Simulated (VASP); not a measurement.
# AlIn2As2P (P4mm) in VASP: a series of runs

AlIn2As2P is run at these levels: PBE; tasks: single point, relaxation of cell and atoms.

Program: VASP 6.6.1. These are calculated values, not measurements. Logs are shortened: lines on timing, memory, paths and dates and some standing lists are left out, and cuts for length are marked.

## (1) The cell of the first run

It takes space group P4mm (No. 99, tetragonal). The conventional cell has a = 4.555 Å, b = 4.555 Å, c = 9.136 Å, α = 90.00°, β = 90.00°, γ = 90.00°. Al (site symmetry 4mm) has 1 P at 2.40 Å and 1 In at 2.98 Å within 3.2 Å. In (site symmetry 4mm) has 4 As at 3.02 Å and 4 In at 3.32 Å within 4.0 Å. In (site symmetry 4mm) has 1 Al at 2.98 Å and 4 In at 3.32 Å and 4 As at 3.59 Å and 1 P at 3.75 Å within 3.9 Å. P (site symmetry 4mm) has 1 Al at 2.40 Å and 4 As at 2.48 Å within 3.2 Å. As (site symmetry 2mm) has 2 P at 2.48 Å and 2 In at 3.02 Å and 4 As at 3.22 Å within 3.3 Å.

The cell was generated, and may not be a known phase.

## (2) Single point, PBE

INCAR

```
SYSTEM = AlIn2As2P
PREC = Accurate
ENCUT = 520
EDIFF = 1E-7
ISMEAR = 0
SIGMA = 0.1
LREAL = .FALSE.
LASPH = .TRUE.
NELM = 60
ALGO = Normal
ISIF = 2
LWAVE = .FALSE.
LCHARG = .FALSE.
GGA = PE
NBANDS = 31
```

KPOINTS

```
Automatic mesh
0
G
  8 8 4
  0 0 0
```

POSCAR

```
AlIn2As2P
1.0
    4.5545938795      0.0000000000      0.0000000000
    0.0000000000      4.5545938795      0.0000000000
    0.0000000000      0.0000000000      9.1360610205
Al In P As
1 2 1 2
Direct
    0.0000000000      0.0000000000      0.7831546846
    0.5000000000      0.5000000000      0.1958632635
    0.0000000000      0.0000000000      0.1096054730
    0.0000000000      0.0000000000      0.5202083023
    0.5000000000      0.0000000000      0.4134296884
    0.0000000000      0.5000000000      0.4134296884
```

Potentials or basis: VASP PAW PBE potentials, release 64 (Al, In_d, P, As).

Launch:

```sh
$ cat potpaw_PBE.64/Al/POTCAR potpaw_PBE.64/In_d/POTCAR potpaw_PBE.64/P/POTCAR potpaw_PBE.64/As/POTCAR > POTCAR
$ mpirun -np 1 vasp_std > vasp.out
```

OUTCAR:

```text
SYSTEM = AlIn2As2P
   PREC = Accurate
   ENCUT = 520
   EDIFF = 1E-7
   ISMEAR = 0
   LREAL = .FALSE.
   LASPH = .TRUE.
   NELM = 60
   ISIF = 2
   GGA = PE

 ion  position               nearest neighbor table
   1  0.000  0.000  0.783-   4 2.40   3 2.98
   2  0.500  0.500  0.196-   5 3.02   6 3.02   5 3.02   6 3.02   3 3.32   3 3.32   3 3.32   3 3.32

   3  0.000  0.000  0.110-   1 2.98   2 3.32   2 3.32   2 3.32   2 3.32
   4  0.000  0.000  0.520-   1 2.40   5 2.48   6 2.48   6 2.48   5 2.48
   5  0.500  0.000  0.413-   4 2.48   4 2.48   2 3.02   2 3.02
   6  0.000  0.500  0.413-   4 2.48   4 2.48   2 3.02   2 3.02

  LATTYP: Found a simple tetragonal cell.
 ALAT       =     4.5545938795
 C/A-ratio  =     2.0059002542

  Lattice vectors:

 A1 = (   4.5545938795,   0.0000000000,   0.0000000000)
 A2 = (   0.0000000000,   4.5545938795,   0.0000000000)
 A3 = (   0.0000000000,   0.0000000000,   9.1360610205)

Analysis of symmetry for initial positions (statically):
=====================================================================
 Subroutine PRICEL returns:
 Original cell was already a primitive cell.

 Routine SETGRP: Setting up the symmetry group for a
 simple tetragonal supercell.

 Subroutine GETGRP returns: Found  8 space group operations
 (whereof  8 operations were pure point group operations)
 out of a pool of 16 trial point group operations.

The static configuration has the point symmetry C_4v.

Analysis of symmetry for dynamics (positions and initial velocities):
=====================================================================
 Subroutine PRICEL returns:
 Original cell was already a primitive cell.

 Routine SETGRP: Setting up the symmetry group for a
 simple tetragonal supercell.

 Subroutine GETGRP returns: Found  8 space group operations
 (whereof  8 operations were pure point group operations)
 out of a pool of 16 trial point group operations.

The dynamic configuration has the point symmetry C_4v.

 Subroutine INISYM returns: Found  8 space group operations
 (whereof  8 operations are pure point group operations),
 and found     1 'primitive' translations

----------------------------------------------------------------------------------------

                                     Primitive cell

  volume of cell :     189.5214

  direct lattice vectors                    reciprocal lattice vectors
     4.554593879  0.000000000  0.000000000     0.219558544  0.000000000  0.000000000
     0.000000000  4.554593879  0.000000000     0.000000000  0.219558544  0.000000000
     0.000000000  0.000000000  9.136061020     0.000000000  0.000000000  0.109456362

  length of vectors
     4.554593879  4.554593879  9.136061020     0.219558544  0.219558544  0.109456362

  position of ions in fractional coordinates (direct lattice)
     0.000000000  0.000000000  0.783154685
     0.500000000  0.500000000  0.195863264
     0.000000000  0.000000000  0.109605473
     0.000000000  0.000000000  0.520208302
     0.500000000  0.000000000  0.413429688
     0.000000000  0.500000000  0.413429688

  ion indices of the primitive-cell ions
   primitive index   ion index
                 1           1
                 2           2
                 3           3
                 4           4
                 5           5
                 6           6

----------------------------------------------------------------------------------------

 KPOINTS: Automatic mesh

Automatic generation of k-mesh.
 Grid dimensions read from file:
 generate k-points for:    8    8    4

 Generating k-lattice:

  Cartesian coordinates                     Fractional coordinates (reciprocal lattice)
     0.027444818  0.000000000  0.000000000     0.125000000  0.000000000  0.000000000
     0.000000000  0.027444818  0.000000000     0.000000000  0.125000000  0.000000000
     0.000000000  0.000000000  0.027364090     0.000000000  0.000000000  0.250000000

  Length of vectors
     0.027444818  0.027444818  0.027364090

  Shift w.r.t. Gamma in fractional coordinates (k-lattice)
     0.000000000  0.000000000  0.000000000

 Subroutine IBZKPT returns following result:
 ===========================================

 Found     45 irreducible k-points:

 Following reciprocal coordinates:
            Coordinates               Weight
  0.000000  0.000000  0.000000      1.000000
  0.125000  0.000000  0.000000      4.000000
  0.250000  0.000000  0.000000      4.000000
  0.375000  0.000000  0.000000      4.000000
  0.500000  0.000000  0.000000      2.000000
  0.125000  0.125000  0.000000      4.000000
[... 16 lines left out ...]
  0.375000  0.125000  0.250000     16.000000
  0.500000  0.125000  0.250000      8.000000
 [... further k-points ...]
   k-points           NKPTS =     45   k-points in BZ     NKDIM =     45   number of bands    NBANDS=     31
   number of dos      NEDOS =    301   number of ions     NIONS =      6
   total plane-waves  NPLWV =  90720
   dimension x,y,z NGX =    36 NGY =   36 NGZ =   70
   dimension x,y,z NGXF=    72 NGYF=   72 NGZF=  140
   ions per type =               1   2   1   2
   NGX,Y,Z   is equivalent  to a cutoff of  13.14, 13.14, 12.74 a.u.
   NGXF,Y,Z  is equivalent  to a cutoff of  26.28, 26.28, 25.48 a.u.
 SYSTEM =  AlIn2As2P
   PREC   = accura    normal or accurate (medium, high low for compatibility)
   ISTART =      0    job   : 0-new  1-cont  2-samecut
   ICHARG =      2    charge: 1-file 2-atom 10-const
   ISPIN  =      1    spin polarized calculation?
   LNONCOLLINEAR =      F non collinear calculations
   LSORBIT =      F    spin-orbit coupling
   LASPH  =      T    aspherical Exc in radial PAW
   ENCUT  =  520.0 eV  38.22 Ry    6.18 a.u.   8.47  8.47 16.99*2*pi/ulx,y,z
   NELM   =     60;   NELMIN=  2; NELMDL= -5     # of ELM steps
   EDIFF  = 0.1E-06   stopping-criterion for ELM
   LREAL  =      F    real-space projection
   EDIFFG = 0.1E-05   stopping-criterion for IOM
   NSW    =      0    number of steps for IOM
   IBRION =     -1    ionic relax: 0-MD 1-quasi-New 2-CG
   NFREE  =      0    steps in history (QN), initial steepest desc. (CG)
   ISIF   =      2    stress and relaxation
   ISYM   =      2    0-nonsym 1-usesym 2-fastsym
   POTIM  = 0.5000    time-step for ionic-motion
   TEBEG  =    0.0;   TEEND  =   0.0 temperature during run
   PSTRESS=    0.0 pullay stress
   NELECT =      44.0000    total number of electrons
   NUPDOWN=      -1.0000    fix difference up-down
   EMIN   =  10.00;   EMAX   =-10.00  energy-range for DOS
   EFERMI =   0.00;   METHOD = LEGACY
   ISMEAR =     0;   SIGMA  =   0.10  broadening in eV -4-tet -1-fermi 0-gaus
   EFERMI_NEDOS =   21; number of points for ismear=-14 and -15
   IALGO  =     38    algorithm
   IMIX   =      4    mixing-type and parameters
     AMIX     =   0.40;   BMIX     =  1.00
     AMIX_MAG =   1.60;   BMIX_MAG =  1.00
  volume/ion in A,a.u.               =      31.59       213.16
  Fermi-wavevector in a.u.,A,eV,Ry     =   1.006174  1.901393 13.774341  1.012385
  Thomas-Fermi vector in A             =   2.138899
   LORBIT       =      0    0 simple, 1 ext, 2 COOP (PROOUT), +10 PAW based schemes
   GGA     = PE    functional components
   LHFCALC =     F    Hartree Fock is set to
   AEXX    =    0.0000 exact exchange contribution
   IVDW    =     0    specifies the selected vdW correction
   LEPSILON=     F    determine dielectric tensor
   LRPA    =     F    only Hartree local field effects (RPA)
 non-spin polarized calculation
 Gauss-broadening in eV      SIGMA  =   0.10
  energy-cutoff  :      520.00
  volume of cell :      189.52
 maximum number of plane-waves:      5130
 NGX is ok and might be reduce to    36

 number of electron      44.0000010 magnetization

 Free energy of the ion-electron system (eV)
  ---------------------------------------------------
  ext. energy  EPLUGINS =         0.00000000
  ---------------------------------------------------
  free energy    TOTEN  =       -20.79037282 eV

  energy without entropy =      -20.77927798  energy(sigma->0) =      -20.78482540

 E-fermi :   3.5779     XC(G=0):  -8.2266

 val. band max:        3.5694046675   @ k =   0.3750   0.2500   0.2500
 cond. band min:       3.5987375124   @ k =   0.5000   0.1250   0.5000
 fundamental gap:      0.0293328450
 Fermi energy:         3.5779391688

 k-point     1 :       0.0000    0.0000    0.0000
  band No.  band energies     occupation
      1     -11.1059      2.00000
      2     -11.0393      2.00000
      3     -11.0200      2.00000
      4     -10.9708      2.00000
      5     -10.9708      2.00000
      6     -10.7651      2.00000
[... 23 lines left out ...]
     30       8.1342      0.00000
     31       8.1344      0.00000

 k-point     2 :       0.1250    0.0000    0.0000
  band No.  band energies     occupation
      1     -11.0985      2.00000
      2     -11.0306      2.00000
      3     -11.0214      2.00000
      4     -10.9742      2.00000
      5     -10.9698      2.00000
      6     -10.7755      2.00000
[... 23 lines left out ...]
     30       7.8989      0.00000
     31       8.0965      0.00000

 k-point     3 :       0.2500    0.0000    0.0000
  band No.  band energies     occupation
      1     -11.0771      2.00000
      2     -11.0251      2.00000
      3     -11.0093      2.00000
      4     -10.9810      2.00000
      5     -10.9708      2.00000
      6     -10.7876      2.00000
[... 23 lines left out ...]
     30       7.9424      0.00000
     31       8.2923      0.00000

 k-point     4 :       0.3750    0.0000    0.0000
  band No.  band energies     occupation
      1     -11.0452      2.00000
      2     -11.0280      2.00000
      3     -11.0006      2.00000
      4     -10.9828      2.00000
      5     -10.9732      2.00000
      6     -10.7915      2.00000
[... 23 lines left out ...]
     30       7.3407      0.00000
     31       8.1153      0.00000

 k-point     5 :       0.5000    0.0000    0.0000
  band No.  band energies     occupation
      1     -11.0290      2.00000
      2     -11.0133      2.00000
      3     -11.0070      2.00000
      4     -11.0033      2.00000
      5     -10.9627      2.00000
      6     -10.7901      2.00000
[... 23 lines left out ...]
     30       6.8457      0.00000
     31       7.5920      0.00000
[... 542 lines left out ...]
     30       7.4228      0.00000
     31       7.7398      0.00000

 k-point    22 :       0.2500    0.1250    0.2500
  band No.  band energies     occupation
      1     -11.0707      2.00000
      2     -11.0223      2.00000
      3     -11.0030      2.00000
      4     -10.9870      2.00000
      5     -10.9726      2.00000
      6     -10.7852      2.00000
[... 23 lines left out ...]
     30       7.4688      0.00000
     31       7.7646      0.00000

 k-point    23 :       0.3750    0.1250    0.2500
  band No.  band energies     occupation
      1     -11.0445      2.00000
      2     -11.0241      2.00000
      3     -11.0018      2.00000
      4     -10.9821      2.00000
      5     -10.9690      2.00000
      6     -10.7949      2.00000
[... 23 lines left out ...]
     30       7.6268      0.00000
     31       7.8823      0.00000

 k-point    24 :       0.5000    0.1250    0.2500
  band No.  band energies     occupation
      1     -11.0334      2.00000
      2     -11.0228      2.00000
      3     -10.9960      2.00000
      4     -10.9924      2.00000
      5     -10.9605      2.00000
      6     -10.7988      2.00000
[... 23 lines left out ...]
     30       7.5490      0.00000
     31       7.6828      0.00000

 [... further k-points ...]

------------------------ aborting loop because EDIFF is reached ----------------------------------------

  FORCE on cell =-STRESS in cart. coord.  units (eV):
  Direction    XX          YY          ZZ          XY          YZ          ZX
  --------------------------------------------------------------------------------------
  -------------------------------------------------------------------------------------
  Total        0.0126098      0.0126098      0.0272705      0.0000000      0.0000000      0.0000000
  in kB        0.1066007      0.1066007      0.2305392      0.0000000      0.0000000      0.0000000
  external PRESSURE =       0.1479135 kB  Pullay stress =       0.0000000 kB

 VOLUME and BASIS-vectors are now :
 -----------------------------------------------------------------------------
  energy-cutoff  :      520.00
  volume of cell :      189.52
      direct lattice vectors                 reciprocal lattice vectors
     4.554593879  0.000000000  0.000000000     0.219558544  0.000000000  0.000000000
     0.000000000  4.554593879  0.000000000     0.000000000  0.219558544  0.000000000
     0.000000000  0.000000000  9.136061020     0.000000000  0.000000000  0.109456362

 POSITION                                       TOTAL-FORCE (eV/Angst)
 -----------------------------------------------------------------------------------
      0.00000      0.00000      7.15495        -0.000000      0.000000      0.004066
      2.27730      2.27730      1.78942         0.000000      0.000000     -0.009504
      0.00000      0.00000      1.00136         0.000000      0.000000     -0.005257
      0.00000      0.00000      4.75265         0.000000     -0.000000      0.012841
      2.27730      0.00000      3.77712         0.000000      0.000000     -0.001073
      0.00000      2.27730      3.77712         0.000000     -0.000000     -0.001073
 -----------------------------------------------------------------------------------
    total drift:                                0.000000      0.000000     -0.000355

  FREE ENERGIE OF THE ION-ELECTRON SYSTEM (eV)
  ---------------------------------------------------
  free  energy   TOTEN  =       -20.7903728242 eV

  energy  without entropy=      -20.7792779805  energy(sigma->0) =      -20.78482540
```

Wall time 3 min (1 thread of AMD EPYC 9R45 (Zen 5), shared host); peak memory 0.42 GiB.

What came out:

* Free energy: -20.7904 eV
* Pressure: 0.0 GPa
* Largest force: 0.013 eV/Å
* Band gap on the k mesh: zero (bands 22 and 23 overlap by 0.47 eV)

Forces on the atoms (eV/Å):
```
Al   0.000  0.000  0.004
In   0.000  0.000 -0.010
In   0.000  0.000 -0.005
P    0.000  0.000  0.013
As   0.000  0.000 -0.001
As   0.000  0.000 -0.001
```

Levels at points of the mesh, in eV from the Fermi level:
```tsv
k point	band 19	band 20	band 21	band 22	band 23	band 24	band 25	band 26
(0.00, 0.00, 0.00)	-1.48	-0.68	-0.68	-0.60	0.04	1.23	1.23	1.74
(0.50, 0.00, 0.00)	-1.95	-1.81	-1.63	-1.20	0.44	1.62	1.70	2.16
(0.50, 0.50, 0.00)	-2.27	-1.07	-1.07	-1.07	0.60	1.24	1.49	1.49
(0.00, 0.00, 0.50)	-1.10	-0.75	-0.75	-0.60	-0.25	1.22	1.22	2.20
(0.50, 0.00, 0.50)	-2.47	-1.81	-1.58	-0.26	-0.17	1.24	2.34	2.59
(0.50, 0.50, 0.50)	-2.47	-2.29	-0.47	-0.47	0.33	0.33	1.24	2.71
```

Caveat: semilocal functionals underestimate gaps, and a narrow one can read as zero; spin-orbit coupling is left out, which moves the levels of the heavy elements.

## (3) Relaxation of cell and atoms, PBE

This run uses another cell than the first one, of 22.19 Å³/atom.

INCAR

```
PREC = Accurate
ENCUT = 600
EDIFF = 1E-6
ISMEAR = 0
SIGMA = 0.1
LREAL = False
LASPH = True
NELM = 60
ALGO = Normal
ISIF = 3
LWAVE = False
LCHARG = False
GGA = PE
IBRION = 2
NSW = 90
EDIFFG = -0.04
```

KPOINTS

```
Automatic mesh
0
Gamma
  4 4 4
```

POSCAR

```
AlIn2As2P
1.0
    4.2281843600      0.0000000000      0.0000000000
    0.0000000000      4.2281843600      0.0000000000
    0.0000000000      0.0000000000      7.4488087400
Al In P As
1 2 1 2
Direct
    0.0000000000      0.0000000000      0.8513649400
    0.5000000000      0.5000000000      0.2165075500
    0.0000000000      0.0000000000      0.1842954900
    0.0000000000      0.0000000000      0.4642988600
    0.5000000000      0.0000000000      0.3596121300
    0.0000000000      0.5000000000      0.3596121300
```

Potentials or basis: VASP PAW PBE potentials, release 64 (Al, In_d, P, As).

Launch:

```sh
$ cat potpaw_PBE.64/Al/POTCAR potpaw_PBE.64/In_d/POTCAR potpaw_PBE.64/P/POTCAR potpaw_PBE.64/As/POTCAR > POTCAR
$ mpirun -np 1 vasp_std > vasp.out
```

Wall time 15 min (1 thread of AMD EPYC 9R45 (Zen 5), shared host); peak memory 0.3 GiB.

It converged, with:

```yaml
Free_energy: -20.9173 eV
Relaxed_volume: 32.93 Å³/atom
Relaxed_cell: a = 4.697 Å, b = 4.697 Å, c = 8.956 Å, α = 90.00°, β = 90.00°, γ = 90.00°
Space_group_after_relaxing_to_0.1_Å: P4mm (No. 99)
Energy_gained_by_relaxing: 1789.3 meV/atom
Ionic_steps: 25
Pressure_after_relaxing: 0.1 GPa
Largest_force_after_relaxing: 0.039 eV/Å
Band_gap_on_the_k_mesh: zero (bands 22 and 23 overlap by 0.63 eV)
```

Forces on the atoms (eV/Å):
```
Al   0.000  0.000 -0.037
In   0.000  0.000  0.018
In   0.000  0.000  0.039
P    0.000  0.000  0.028
As   0.000  0.000 -0.024
As   0.000  0.000 -0.024
```

The path:
| step | energy change (eV) | largest force (eV/Å) | pressure (GPa) | volume (Å³) |
| --- | --- | --- | --- | --- |
| 1 | 0.0000 | 13.4085 | 51.19 | 133.17 |
| 2 | -5.4401 | 3.1427 | -4.78 | 321.81 |
| 3 | -9.6273 | 2.7696 | -0.99 | 203.04 |
| 4 | -9.6604 | 2.7527 | -0.51 | 200.04 |
| 5 | -9.6910 | 2.7127 | 0.68 | 193.50 |
| 6 | -10.1341 | 1.0619 | -0.65 | 198.74 |
| 7 | -10.2265 | 0.7269 | -1.08 | 201.51 |
| 8 | -10.2703 | 0.6135 | -1.59 | 207.04 |
| 9 | -10.4130 | 0.6210 | -0.28 | 196.98 |
| 10 | -10.4475 | 0.8533 | 1.02 | 189.18 |
| 11 | -10.5516 | 0.6222 | 0.62 | 189.30 |
| 12 | -10.5813 | 0.4484 | 0.39 | 189.38 |
| 13 | -10.5821 | 0.4689 | 0.40 | 189.37 |
| 14 | -10.6104 | 0.3593 | -0.25 | 192.79 |
| 15 | -10.6137 | 0.3861 | -0.53 | 194.44 |
| 16 | -10.6372 | 0.3080 | -0.17 | 192.26 |
| 17 | -10.6507 | 0.3600 | 0.50 | 188.71 |
| 18 | -10.6652 | 0.3180 | 0.42 | 189.45 |
| 19 | -10.6812 | 0.3865 | 0.26 | 191.67 |
| 20 | -10.7012 | 0.4081 | -0.05 | 194.28 |
| 21 | -10.7154 | 0.4242 | -0.56 | 199.15 |
| 22 | -10.7292 | 0.2087 | -0.26 | 198.42 |
| 23 | -10.7325 | 0.0753 | -0.02 | 197.88 |
| 24 | -10.7347 | 0.0541 | 0.01 | 197.76 |
| 25 | -10.7358 | 0.0394 | 0.06 | 197.60 |

Final structure:
```
Al In P As
1.0
     4.69719    0.00000    0.00000
     0.00000    4.69719    0.00000
     0.00000    0.00000    8.95594
Al In P As
1 2 1 2
Cartesian
  0.0000 0.0000 6.8395
  2.3486 2.3486 1.9715
  0.0000 0.0000 1.0259
  0.0000 0.0000 4.4663
  2.3486 0.0000 3.7554
  0.0000 2.3486 3.7554
```

Levels at points of the mesh, in eV from the Fermi level:
| k point | band 19 | band 20 | band 21 | band 22 | band 23 | band 24 | band 25 | band 26 |
| --- | --- | --- | --- | --- | --- | --- | --- | --- |
| (0.00, 0.00, 0.00) | -1.40 | -0.78 | -0.78 | -0.53 | 0.21 | 1.39 | 1.39 | 1.67 |
| (0.50, 0.00, 0.00) | -1.99 | -1.51 | -1.43 | -1.03 | 0.80 | 1.67 | 1.81 | 1.97 |
| (0.50, 0.50, 0.00) | -1.86 | -0.86 | -0.63 | -0.63 | 0.59 | 1.15 | 1.68 | 1.68 |
| (0.00, 0.00, 0.50) | -1.35 | -0.82 | -0.82 | -0.53 | 0.36 | 1.11 | 1.11 | 2.40 |
| (0.50, 0.00, 0.50) | -2.31 | -1.98 | -1.24 | -0.24 | 0.18 | 1.36 | 1.98 | 2.03 |
| (0.50, 0.50, 0.50) | -2.30 | -1.89 | 0.05 | 0.05 | 0.59 | 0.64 | 0.64 | 2.30 |

Caveat: the k points lie up to 0.33 Å⁻¹ apart in the final cell, too coarse for converged energies and pressures of a metal; the volume moved by over 15 % at a fixed basis, so the end points are rough; semilocal functionals underestimate gaps, and a narrow one can read as zero; spin-orbit coupling is left out, which moves the levels of the heavy elements.

The gap in the log of VASP goes by the Fermi energy; the results here count the filled bands.